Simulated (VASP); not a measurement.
# Bi2Te2O (P4/mbm) in VASP: single point with PBE

Aim: the single point of Bi2Te2O with PBE.

All numbers are computed with VASP 6.6.1; they aren't measurements. Logs are shortened: lines on timing, memory, paths and dates and some standing lists are left out, and cuts for length are marked.

## Step 1: The cell of the first run

Symmetry: P4/mbm, No. 127, tetragonal system. Conventional cell: a = 6.901 Å, b = 6.901 Å, c = 5.837 Å, α = 90.00°, β = 90.00°, γ = 90.00°. Bi (site symmetry m2m) has 2 O at 2.45 Å and 2 Te at 3.16 Å within 3.2 Å. Within 3.8 Å of Te (site symmetry m2m) lie 5 Te at 2.86 to 3.73 Å and 2 Bi at 3.16 Å. Within 3.2 Å of O (site symmetry 4/m) lie 4 Bi at 2.45 Å.

## Step 2: Single point, PBE

Contents of INCAR:

```
SYSTEM = Bi2Te2O
PREC     = Accurate       ! precision mode
ENCUT    = 520            ! plane-wave cutoff, eV
EDIFF    = 1E-6           ! SCF threshold, eV
ISMEAR   = 0              ! smearing method
SIGMA    = 0.1            ! smearing width, eV
LREAL    = .FALSE.        ! projectors in reciprocal space
LASPH    = .TRUE.         ! aspherical terms in the spheres
NELM     = 100            ! most SCF steps
ALGO     = Normal         ! electronic algorithm
ISIF     = 2              ! what is computed and relaxed
LWAVE    = .FALSE.        ! write WAVECAR
LCHARG   = .FALSE.        ! write CHGCAR
GGA      = PE             ! functional
NBANDS   = 59             ! bands
```

Contents of KPOINTS:

```
regular mesh
0
G
  2 2 4
  0 0 0
```

Contents of POSCAR:

```
Bi2Te2O
1.0
    6.9005924636      0.0000000000      0.0000000000
    0.0000000000      6.9005924636      0.0000000000
    0.0000000000      0.0000000000      5.8366335855
Bi Te O
4 4 2
Direct
    0.2297632915      0.7297632915      0.0000000000
    0.7702367085      0.2702367085      0.0000000000
    0.7297632915      0.7702367085      0.0000000000
    0.2702367085      0.2297632915      0.0000000000
    0.6467051233      0.1467051233      0.5000000000
    0.3532948767      0.8532948767      0.5000000000
    0.1467051233      0.3532948767      0.5000000000
    0.8532948767      0.6467051233      0.5000000000
    0.5000000000      0.5000000000      0.0000000000
    0.0000000000      0.0000000000      0.0000000000
```

Potentials or basis: VASP PAW PBE potentials, release 64 (Bi_d, Te, O).

Command:

```console
> cat potpaw_PBE.64/Bi_d/POTCAR potpaw_PBE.64/Te/POTCAR potpaw_PBE.64/O/POTCAR > POTCAR
> mpirun -np 1 vasp_std > vasp.out
```

OUTCAR:

```text
SYSTEM = Bi2Te2O
   PREC = Accurate
   ENCUT = 520
   EDIFF = 1E-6
   ISMEAR = 0
   LREAL = .FALSE.
   LASPH = .TRUE.
   NELM = 100
   ISIF = 2
   GGA = PE

 ion  position               nearest neighbor table
   1  0.230  0.730  0.000-   9 2.45  10 2.45   6 3.16   6 3.16   3 3.46   4 3.46   4 3.46   3 3.46

   2  0.770  0.270  0.000-   9 2.45  10 2.45   5 3.16   5 3.16   3 3.46   4 3.46   3 3.46   4 3.46

   3  0.730  0.770  0.000-   9 2.45  10 2.45   8 3.16   8 3.16   1 3.46   2 3.46   2 3.46   1 3.46

   4  0.270  0.230  0.000-   9 2.45  10 2.45   7 3.16   7 3.16   1 3.46   2 3.46   1 3.46   2 3.46

   5  0.647  0.147  0.500-   6 2.86   2 3.16   2 3.16
   6  0.353  0.853  0.500-   5 2.86   1 3.16   1 3.16
   7  0.147  0.353  0.500-   8 2.86   4 3.16   4 3.16
   8  0.853  0.647  0.500-   7 2.86   3 3.16   3 3.16
   9  0.500  0.500  0.000-   1 2.45   2 2.45   3 2.45   4 2.45
  10  0.000  0.000  0.000-   1 2.45   2 2.45   3 2.45   4 2.45

  LATTYP: Found a simple tetragonal cell.
 ALAT       =     6.9005924636
 C/A-ratio  =     0.8458163000

  Lattice vectors:

 A1 = (   6.9005924636,   0.0000000000,   0.0000000000)
 A2 = (   0.0000000000,   6.9005924636,   0.0000000000)
 A3 = (   0.0000000000,   0.0000000000,   5.8366335855)

Analysis of symmetry for initial positions (statically):
=====================================================================
 Subroutine PRICEL returns:
 Original cell was already a primitive cell.

 Routine SETGRP: Setting up the symmetry group for a
 simple tetragonal supercell.

 Subroutine GETGRP returns: Found 16 space group operations
 (whereof  8 operations were pure point group operations)
 out of a pool of 16 trial point group operations.

The static configuration has the point symmetry C_4h.
 The point group associated with its full space group is D_4h.

Analysis of symmetry for dynamics (positions and initial velocities):
=====================================================================
 Subroutine PRICEL returns:
 Original cell was already a primitive cell.

 Routine SETGRP: Setting up the symmetry group for a
 simple tetragonal supercell.

 Subroutine GETGRP returns: Found 16 space group operations
 (whereof  8 operations were pure point group operations)
 out of a pool of 16 trial point group operations.

The dynamic configuration has the point symmetry C_4h.
[... 106 lines left out ...]
   ISIF   =      2    stress and relaxation
   ISYM   =      2    0-nonsym 1-usesym 2-fastsym
   POTIM  = 0.5000    time-step for ionic-motion
   TEBEG  =    0.0;   TEEND  =   0.0 temperature during run
   PSTRESS=    0.0 pullay stress
   NELECT =      96.0000    total number of electrons
   NUPDOWN=      -1.0000    fix difference up-down
   EMIN   =  10.00;   EMAX   =-10.00  energy-range for DOS
   EFERMI =   0.00;   METHOD = LEGACY
   ISMEAR =     0;   SIGMA  =   0.10  broadening in eV -4-tet -1-fermi 0-gaus
   EFERMI_NEDOS =   21; number of points for ismear=-14 and -15
   IALGO  =     38    algorithm
   IMIX   =      4    mixing-type and parameters
     AMIX     =   0.40;   BMIX     =  1.00
     AMIX_MAG =   1.60;   BMIX_MAG =  1.00
  volume/ion in A,a.u.               =      27.79       187.56
  Fermi-wavevector in a.u.,A,eV,Ry     =   1.148648  2.170629 17.951412  1.319392
  Thomas-Fermi vector in A             =   2.285322
   LORBIT       =      0    0 simple, 1 ext, 2 COOP (PROOUT), +10 PAW based schemes
   GGA     = PE    functional components
   LHFCALC =     F    Hartree Fock is set to
   AEXX    =    0.0000 exact exchange contribution
   IVDW    =     0    specifies the selected vdW correction
   LEPSILON=     F    determine dielectric tensor
   LRPA    =     F    only Hartree local field effects (RPA)
 non-spin polarized calculation
 Gauss-broadening in eV      SIGMA  =   0.10
  energy-cutoff  :      520.00
  volume of cell :      277.93
 maximum number of plane-waves:      7504
 NGX is ok and might be reduce to    54
   NGX = 25   NGY = 25   NGZ = 21

 number of electron      95.9999996 magnetization

 Free energy of the ion-electron system (eV)
  ---------------------------------------------------
  ext. energy  EPLUGINS =         0.00000000
  ---------------------------------------------------
  free energy    TOTEN  =       -39.79398387 eV

  energy without entropy =      -39.76971317  energy(sigma->0) =      -39.78184852

 E-fermi :   6.5494     XC(G=0):  -9.6778

 val. band max:        6.5237999347   @ k =   0.0000   0.0000   0.2500
 cond. band min:       6.5500019222   @ k =   0.0000   0.0000   0.2500
 fundamental gap:      0.0262019874
 Fermi energy:         6.5494089291

 k-point     1 :       0.0000    0.0000    0.0000
  band No.  band energies     occupation
      1     -16.8429      2.00000
      2     -16.7635      2.00000
      3     -16.7612      2.00000
      4     -16.7612      2.00000
      5     -16.7198      2.00000
      6     -16.7069      2.00000
[... 547 lines left out ...]
     58       8.8201      0.00000
     59      10.4072      0.00000

------------------------ aborting loop because EDIFF is reached ----------------------------------------

  FORCE on cell =-STRESS in cart. coord.  units (eV):
  Direction    XX          YY          ZZ          XY          YZ          ZX
  --------------------------------------------------------------------------------------
  -------------------------------------------------------------------------------------
  Total        0.1128620      0.1128620      0.1209766      0.0000000     -0.0000000      0.0000000
  in kB        0.6506136      0.6506136      0.6973917      0.0000000     -0.0000000      0.0000000
  external PRESSURE =       0.6662063 kB  Pullay stress =       0.0000000 kB

 VOLUME and BASIS-vectors are now :
 -----------------------------------------------------------------------------
  energy-cutoff  :      520.00
  volume of cell :      277.93
      direct lattice vectors                 reciprocal lattice vectors
     6.900592464  0.000000000  0.000000000     0.144915093  0.000000000  0.000000000
     0.000000000  6.900592464  0.000000000     0.000000000  0.144915093  0.000000000
     0.000000000  0.000000000  5.836633586     0.000000000  0.000000000  0.171331639

 POSITION                                       TOTAL-FORCE (eV/Angst)
 -----------------------------------------------------------------------------------
      1.58550      5.03580      0.00000         0.009731      0.009731      0.000000
      5.31509      1.86479      0.00000        -0.009731     -0.009731     -0.000000
      5.03580      5.31509      0.00000         0.009731     -0.009731     -0.000000
      1.86479      1.58550      0.00000        -0.009731      0.009731      0.000000
      4.46265      1.01235      2.91832         0.012868      0.012868     -0.000000
      2.43794      5.88824      2.91832        -0.012868     -0.012868     -0.000000
      1.01235      2.43794      2.91832         0.012868     -0.012868      0.000000
      5.88824      4.46265      2.91832        -0.012868      0.012868     -0.000000
      3.45030      3.45030      0.00000         0.000000     -0.000000     -0.000000
      0.00000      0.00000      0.00000         0.000000     -0.000000     -0.000000
 -----------------------------------------------------------------------------------
    total drift:                               -0.000000      0.000000      0.000000

  FREE ENERGIE OF THE ION-ELECTRON SYSTEM (eV)
  ---------------------------------------------------
  free  energy   TOTEN  =       -39.7939838717 eV

  energy  without entropy=      -39.7697131736  energy(sigma->0) =      -39.78184852
```

stdout:

```text
POSCAR found type information on POSCAR BiTeO
 POSCAR found :  3 types and      10 ions
 scaLAPACK will be used
 LDA part: xc-table for (Slater+PW92), standard interpolation
 POSCAR, INCAR and KPOINTS ok, starting setup
 FFT: planning ... GRIDC
 FFT: planning ... GRID_SOFT
 FFT: planning ... GRID
 WAVECAR not read
 entering main loop
```

Wall time 2.1 min (1 thread of Intel Xeon Platinum 8559C (Emerald Rapids), shared host); peak memory 0.42 GiB.

Results:

| Item | Value |
| --- | --- |
| Free energy | -39.7940 eV |
| Pressure | 0.1 GPa |
| Largest force | 0.018 eV/Å |
| Band gap on the k mesh | zero (band 48 reaches 6.95 eV, above the bottom of band 49 at 6.17 eV) |

Forces on the atoms (eV/Å):
```
Bi   0.010  0.010  0.000
Bi  -0.010 -0.010  0.000
Bi   0.010 -0.010  0.000
Bi  -0.010  0.010  0.000
Te   0.013  0.013  0.000
Te  -0.013 -0.013  0.000
Te   0.013 -0.013  0.000
Te  -0.013  0.013  0.000
O    0.000  0.000  0.000
O    0.000  0.000  0.000
```

Caveat: the k points lie up to 0.46 Å⁻¹ apart; spin-orbit coupling is left out, which moves the levels of the heavy elements.
